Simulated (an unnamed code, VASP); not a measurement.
**One calculation of Hf2ScO2, two programs**

```xyz
10
Lattice="3.1893 0.0000 0.0000 -1.5946 2.7620 0.0000 0.0000 0.0000 15.7758" Properties=species:S:1:pos:R:3 pbc="T T T"
Hf    1.5946    0.9207    6.6663
Hf    1.5946    0.9207    1.2216
Hf    0.0000    1.8413   14.5542
Hf    0.0000    1.8413    9.1095
Sc    0.0000    1.8413    3.9439
Sc    1.5946    0.9207   11.8318
O     0.0000    0.0000    5.2893
O     0.0000    0.0000    2.5986
O     0.0000    0.0000   13.1771
O     0.0000    0.0000   10.4865
```

Alike in both runs: task relaxation of cell and atoms; functional PBE; k mesh 12 × 12 × 2; occupations gaussian, width 0.1 eV; no spin polarisation.

```csv
,VASP,unnamed code
version,VASP 6.6.1,unnamed code
potentials or method,"VASP PAW PBE potentials, release 64 (Hf_pv, Sc_sv, O)","scalar-relativistic, plane waves, PAW"
plane-wave cutoff (eV),600,420
valence electrons in the cell,86,150
```

The unnamed code gave:

| Property | Result |
| --- | --- |
| gap on the k mesh at the Fermi level, each at its own relaxed structure (eV) | none |
| relaxed volume (Å³/atom) | 13.90 |
| relaxed length of the cell vector where the two differ most in proportion (Å) | 15.776 |

Question: Which values does VASP return?

Answer: gap on the k mesh at the Fermi level, each at its own relaxed structure (eV): none; relaxed volume (Å³/atom): 13.83; relaxed length of the cell vector where the two differ most in proportion (Å): 15.735.

A gap of «none» marks a metal or a gap that the smearing closes. VASP's potentials hold 86 valence electrons a cell and the unnamed code's 150, so a difference there can come from the potentials and not from the codes.

Spin-orbit coupling is off throughout.

Cost of the runs:

|  | VASP | unnamed code |
| --- | --- | --- |
| wall time | not given | 39 s |
| run on | 1 core | 3 threads |
| processor | Intel Xeon 6975P-C (Granite Rapids) | AMD EPYC 7R43 (Zen 3) |
| launch command | `mpirun -np 1 vasp_std > vasp.out` | `dft run input.yaml --threads 3 --pin off --max-ram 7680MiB --backend cpu --events-out ev --progress --plain --runs-dir out` |

Each time is that of a single run on a host shared with other jobs, which can slow it. The unnamed code's time covers its whole relaxation, of 2 steps. The unnamed code was a development build.
